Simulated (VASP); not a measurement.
# MnO2 (fluorite type) (Fm-3m) in VASP: notebook

Aim: see how the results for MnO2 (fluorite type) move with the level of theory and the settings. Levels: PBE, r2SCAN. Tasks: single point.

Everything below comes from runs of VASP 6.6.1. Logs are shortened: lines on timing, memory, paths and dates and some standing lists are left out, and cuts for length are marked.

## 1. The cell of the first run

Symmetry: Fm-3m, No. 225, cubic system. The conventional cell has a = 4.681 Å, b = 4.681 Å, c = 4.681 Å, α = 90.00°, β = 90.00°, γ = 90.00°. Within 2.7 Å of Mn (site symmetry m-3m) lie 8 O at 2.03 Å. Within 2.7 Å of O (site symmetry -43m) lie 4 Mn at 2.03 Å and 6 O at 2.34 Å.

## 2. Single point, PBE

The input, INCAR:

```
  ALGO = Normal
  EDIFF = 1E-6
  ENCUT = 520
  GGA = PE
  ISIF = 2
  ISMEAR = -1
  LASPH = T
  LCHARG = F
  LREAL = F
  LWAVE = F
  NBANDS = 20
  NELM = 80
  PREC = Accurate
  SIGMA = 0.06122561905347299
```

The input, KPOINTS:

```
k-points
0
Gamma
  14 14 14
```

The input, POSCAR:

```
MnO2
1.0
    0.0000000000      2.3402932454      2.3402932454
    2.3402932454      0.0000000000      2.3402932454
    2.3402932454      2.3402932454      0.0000000000
Mn O
1 2
Direct
    0.0000000000      0.0000000000      0.0000000000
    0.2500000000      0.2500000000      0.2500000000
    0.7500000000      0.7500000000      0.7500000000
```

Potentials or basis: VASP PAW PBE potentials, release 64 (Mn_pv, O).

Launch:

```sh
$ cat potpaw_PBE.64/Mn_pv/POTCAR potpaw_PBE.64/O/POTCAR > POTCAR
$ mpirun -np 1 vasp_std > vasp.out
```

OUTCAR:

```text
EDIFF = 1E-6
   ENCUT = 520
   GGA = PE
   ISIF = 2
   ISMEAR = -1
   LASPH = T
   LREAL = F
   NELM = 80
   PREC = Accurate

 ion  position               nearest neighbor table
   1  0.000  0.000  0.000-   3 2.03   3 2.03   3 2.03   2 2.03   3 2.03   2 2.03   2 2.03   2 2.03

   2  0.250  0.250  0.250-   1 2.03   1 2.03   1 2.03   1 2.03
   3  0.750  0.750  0.750-   1 2.03   1 2.03   1 2.03   1 2.03

  LATTYP: Found a face centered cubic cell.
 ALAT       =     4.6805864908

  Lattice vectors:

 A1 = (   0.0000000000,   2.3402932454,   2.3402932454)
 A2 = (   2.3402932454,   0.0000000000,   2.3402932454)
 A3 = (   2.3402932454,   2.3402932454,   0.0000000000)

Analysis of symmetry for initial positions (statically):
=====================================================================
 Subroutine PRICEL returns:
 Original cell was already a primitive cell.

 Routine SETGRP: Setting up the symmetry group for a
 face centered cubic supercell.

 Subroutine GETGRP returns: Found 48 space group operations
 (whereof 48 operations were pure point group operations)
 out of a pool of 48 trial point group operations.

The static configuration has the point symmetry O_h .

Analysis of symmetry for dynamics (positions and initial velocities):
=====================================================================
 Subroutine PRICEL returns:
 Original cell was already a primitive cell.

 Routine SETGRP: Setting up the symmetry group for a
 face centered cubic supercell.

 Subroutine GETGRP returns: Found 48 space group operations
 (whereof 48 operations were pure point group operations)
 out of a pool of 48 trial point group operations.

The dynamic configuration has the point symmetry O_h .

 Subroutine INISYM returns: Found 48 space group operations
 (whereof 48 operations are pure point group operations),
 and found     1 'primitive' translations

----------------------------------------------------------------------------------------

                                     Primitive cell

  volume of cell :      25.6354

  direct lattice vectors                    reciprocal lattice vectors
     0.000000000  2.340293245  2.340293245    -0.213648440  0.213648440  0.213648440
     2.340293245  0.000000000  2.340293245     0.213648440 -0.213648440  0.213648440
     2.340293245  2.340293245  0.000000000     0.213648440  0.213648440 -0.213648440

  length of vectors
     3.309674448  3.309674448  3.309674448     0.370049952  0.370049952  0.370049952

  position of ions in fractional coordinates (direct lattice)
     0.000000000  0.000000000  0.000000000
     0.250000000  0.250000000  0.250000000
     0.750000000  0.750000000  0.750000000

  ion indices of the primitive-cell ions
   primitive index   ion index
                 1           1
                 2           2
                 3           3

----------------------------------------------------------------------------------------

 KPOINTS: k-points

Automatic generation of k-mesh.
 Grid dimensions read from file:
 generate k-points for:   14   14   14

 Generating k-lattice:

  Cartesian coordinates                     Fractional coordinates (reciprocal lattice)
    -0.015260603  0.015260603  0.015260603     0.071428571  0.000000000  0.000000000
     0.015260603 -0.015260603  0.015260603     0.000000000  0.071428571  0.000000000
     0.015260603  0.015260603 -0.015260603     0.000000000  0.000000000  0.071428571

  Length of vectors
     0.026432139  0.026432139  0.026432139

  Shift w.r.t. Gamma in fractional coordinates (k-lattice)
     0.000000000  0.000000000  0.000000000

 Subroutine IBZKPT returns following result:
 ===========================================

 Found    104 irreducible k-points:

 Following reciprocal coordinates:
            Coordinates               Weight
  0.000000  0.000000  0.000000      1.000000
  0.071429  0.000000  0.000000      8.000000
  0.142857  0.000000  0.000000      8.000000
  0.214286  0.000000  0.000000      8.000000
  0.285714  0.000000  0.000000      8.000000
  0.357143  0.000000  0.000000      8.000000
[... 16 lines left out ...]
  0.214286  0.142857  0.000000     24.000000
  0.285714  0.142857  0.000000     24.000000
 [... further k-points ...]
   k-points           NKPTS =    104   k-points in BZ     NKDIM =    104   number of bands    NBANDS=     20
   number of dos      NEDOS =    301   number of ions     NIONS =      3
   total plane-waves  NPLWV =  21952
   dimension x,y,z NGX =    28 NGY =   28 NGZ =   28
   dimension x,y,z NGXF=    56 NGYF=   56 NGZF=   56
   ions per type =               1   2
   NGX,Y,Z   is equivalent  to a cutoff of  14.06, 14.06, 14.06 a.u.
   NGXF,Y,Z  is equivalent  to a cutoff of  28.13, 28.13, 28.13 a.u.
 SYSTEM =  unknown system
   PREC   = accura    normal or accurate (medium, high low for compatibility)
   ISTART =      0    job   : 0-new  1-cont  2-samecut
   ICHARG =      2    charge: 1-file 2-atom 10-const
   ISPIN  =      1    spin polarized calculation?
   LNONCOLLINEAR =      F non collinear calculations
   LSORBIT =      F    spin-orbit coupling
   LASPH  =      T    aspherical Exc in radial PAW
   ENCUT  =  520.0 eV  38.22 Ry    6.18 a.u.   6.15  6.15  6.15*2*pi/ulx,y,z
   NELM   =     80;   NELMIN=  2; NELMDL= -5     # of ELM steps
   EDIFF  = 0.1E-05   stopping-criterion for ELM
   LREAL  =      F    real-space projection
   EDIFFG = 0.1E-04   stopping-criterion for IOM
   NSW    =      0    number of steps for IOM
   IBRION =     -1    ionic relax: 0-MD 1-quasi-New 2-CG
   NFREE  =      0    steps in history (QN), initial steepest desc. (CG)
   ISIF   =      2    stress and relaxation
   ISYM   =      2    0-nonsym 1-usesym 2-fastsym
   POTIM  = 0.5000    time-step for ionic-motion
   TEBEG  =    0.0;   TEEND  =   0.0 temperature during run
   PSTRESS=    0.0 pullay stress
   NELECT =      25.0000    total number of electrons
   NUPDOWN=      -1.0000    fix difference up-down
   EMIN   =  10.00;   EMAX   =-10.00  energy-range for DOS
   EFERMI =   0.00;   METHOD = LEGACY
   ISMEAR =    -1;   SIGMA  =   0.06  broadening in eV -4-tet -1-fermi 0-gaus
   EFERMI_NEDOS =   21; number of points for ismear=-14 and -15
   IALGO  =     38    algorithm
   IMIX   =      4    mixing-type and parameters
     AMIX     =   0.40;   BMIX     =  1.00
     AMIX_MAG =   1.60;   BMIX_MAG =  1.00
  volume/ion in A,a.u.               =       8.55        57.67
  Fermi-wavevector in a.u.,A,eV,Ry     =   1.623459  3.067892 35.859758  2.635618
  Thomas-Fermi vector in A             =   2.716905
   LORBIT       =      0    0 simple, 1 ext, 2 COOP (PROOUT), +10 PAW based schemes
   GGA     = PE    functional components
   LHFCALC =     F    Hartree Fock is set to
   AEXX    =    0.0000 exact exchange contribution
   IVDW    =     0    specifies the selected vdW correction
   LEPSILON=     F    determine dielectric tensor
   LRPA    =     F    only Hartree local field effects (RPA)
 non-spin polarized calculation
  energy-cutoff  :      520.00
  volume of cell :       25.64
 maximum number of plane-waves:       701
 NGX is ok and might be reduce to    28
   NGX = 13   NGY = 13   NGZ = 13

 number of electron      24.9999994 magnetization

 Free energy of the ion-electron system (eV)
  ---------------------------------------------------
  ext. energy  EPLUGINS =         0.00000000
  ---------------------------------------------------
  free energy    TOTEN  =       -22.10517876 eV

  energy without entropy =      -22.04285125  energy(sigma->0) =      -22.07401501

 E-fermi :   6.5567     XC(G=0): -12.6567

 val. band max:        6.5518811464   @ k =   0.4286   0.3571   0.0714
 cond. band min:       6.5576297602   @ k =  -0.4286   0.2857   0.1429
 fundamental gap:      0.0057486138
 Fermi energy:         6.5567261019

 k-point     1 :       0.0000    0.0000    0.0000
  band No.  band energies     occupation
      1     -41.9755      2.00000
      2     -41.9755      2.00000
      3     -41.9755      2.00000
      4     -14.1387      2.00000
      5      -9.5834      2.00000
      6       0.0848      2.00000
[... 12 lines left out ...]
     19      20.0214      0.00000
     20      20.0214      0.00000

 k-point     2 :       0.0714    0.0000    0.0000
  band No.  band energies     occupation
      1     -41.9780      2.00000
      2     -41.9759      2.00000
      3     -41.9759      2.00000
      4     -14.0799      2.00000
      5      -9.6642      2.00000
      6       0.1285      2.00000
[... 12 lines left out ...]
     19      20.1872      0.00000
     20      20.1872      0.00000

 k-point     3 :       0.1429    0.0000    0.0000
  band No.  band energies     occupation
      1     -41.9848      2.00000
      2     -41.9769      2.00000
      3     -41.9769      2.00000
      4     -13.9072      2.00000
      5      -9.8901      2.00000
      6       0.2549      2.00000
[... 12 lines left out ...]
     19      20.6700      0.00000
     20      20.6700      0.00000

 k-point     4 :       0.2143    0.0000    0.0000
  band No.  band energies     occupation
      1     -41.9945      2.00000
      2     -41.9783      2.00000
      3     -41.9783      2.00000
      4     -13.6339      2.00000
      5     -10.2202      2.00000
      6       0.4483      2.00000
[... 12 lines left out ...]
     19      21.4294      0.00000
     20      21.4294      0.00000

 k-point     5 :       0.2857    0.0000    0.0000
  band No.  band energies     occupation
      1     -42.0054      2.00000
      2     -41.9799      2.00000
      3     -41.9799      2.00000
      4     -13.2806      2.00000
      5     -10.6111      2.00000
      6       0.6812      2.00000
[... 12 lines left out ...]
     19      22.4021      0.00000
     20      22.4021      0.00000
[... 353 lines left out ...]
      6       0.1260      2.00000
[... 12 lines left out ...]
     19      20.3897      0.00000
     20      20.5837      0.00000

 k-point    22 :       0.1429    0.1429    0.0000
  band No.  band energies     occupation
      1     -41.9850      2.00000
      2     -41.9788      2.00000
      3     -41.9788      2.00000
      4     -13.8326      2.00000
      5      -9.9685      2.00000
      6       0.1841      2.00000
[... 12 lines left out ...]
     19      21.1218      0.00000
     20      21.1218      0.00000

 k-point    23 :       0.2143    0.1429    0.0000
  band No.  band energies     occupation
      1     -41.9914      2.00000
      2     -41.9804      2.00000
      3     -41.9802      2.00000
      4     -13.6345      2.00000
      5     -10.1887      2.00000
      6       0.2736      2.00000
[... 12 lines left out ...]
     19      21.6681      0.00000
     20      21.7452      0.00000

 k-point    24 :       0.2857    0.1429    0.0000
  band No.  band energies     occupation
      1     -42.0001      2.00000
      2     -41.9821      2.00000
      3     -41.9819      2.00000
      4     -13.3482      2.00000
      5     -10.4893      2.00000
      6       0.4295      2.00000
[... 12 lines left out ...]
     19      22.2891      0.00000
     20      22.5610      0.00000

 [... further k-points ...]
[... 5 lines left out ...]
  --------------------------------------------------------------------------------------
  -------------------------------------------------------------------------------------
  Total       -1.4522421     -1.4522421     -1.4522421      0.0000000      0.0000000      0.0000000
  in kB      -90.7629881    -90.7629881    -90.7629881      0.0000000      0.0000000      0.0000000
  external PRESSURE =     -90.7629881 kB  Pullay stress =       0.0000000 kB

 VOLUME and BASIS-vectors are now :
 -----------------------------------------------------------------------------
  energy-cutoff  :      520.00
  volume of cell :       25.64
      direct lattice vectors                 reciprocal lattice vectors
     0.000000000  2.340293245  2.340293245    -0.213648440  0.213648440  0.213648440
     2.340293245  0.000000000  2.340293245     0.213648440 -0.213648440  0.213648440
     2.340293245  2.340293245  0.000000000     0.213648440  0.213648440 -0.213648440

 POSITION                                       TOTAL-FORCE (eV/Angst)
 -----------------------------------------------------------------------------------
      0.00000      0.00000      0.00000        -0.000000     -0.000000      0.000000
      1.17015      1.17015      1.17015        -0.000000     -0.000000     -0.000000
      3.51044      3.51044      3.51044         0.000000      0.000000      0.000000
 -----------------------------------------------------------------------------------
    total drift:                               -0.000000     -0.000000      0.000000

  FREE ENERGIE OF THE ION-ELECTRON SYSTEM (eV)
  ---------------------------------------------------
  free  energy   TOTEN  =       -22.1051787630 eV

  energy  without entropy=      -22.0428512504  energy(sigma->0) =      -22.07401501
```

Wall time 50 s (1 thread of Intel Xeon Platinum 8559C (Emerald Rapids), shared host); peak memory 0.18 GiB.

What came out:

| Property | Result |
| --- | --- |
| Free energy | -22.1052 eV |
| Pressure | -9.1 GPa |

Levels at points of the mesh, in eV from the Fermi level:
| k point | band 9 | band 10 | band 11 | band 12 | band 13 | band 14 | band 15 | band 16 | band 17 | band 18 |
| --- | --- | --- | --- | --- | --- | --- | --- | --- | --- | --- |
| (0.00, 0.00, 0.00) | -1.26 | -1.26 | -1.26 | -0.75 | -0.75 | 2.86 | 2.86 | 2.86 | 7.77 | 13.46 |
| (0.50, 0.00, 0.00) | -3.85 | -3.23 | -3.23 | -0.53 | -0.53 | 0.58 | 2.66 | 2.66 | 11.00 | 13.39 |
| (0.50, 0.50, 0.00) | -2.82 | -2.82 | -0.31 | -0.19 | -0.14 | 0.61 | 2.30 | 2.30 | 11.05 | 14.00 |

Caveat: an odd number of electrons without spin polarisation forces a metal; a magnetic or distorted state may lie lower; the run has no spin polarisation; semilocal functionals often make such compounds metallic where correlation or magnetic order opens a gap, which also shifts bond lengths. With open d or f shells a metallic result of PBE can be an artefact of self-interaction; +U or a hybrid may open a gap.

(Continued in part 2 of 2.)
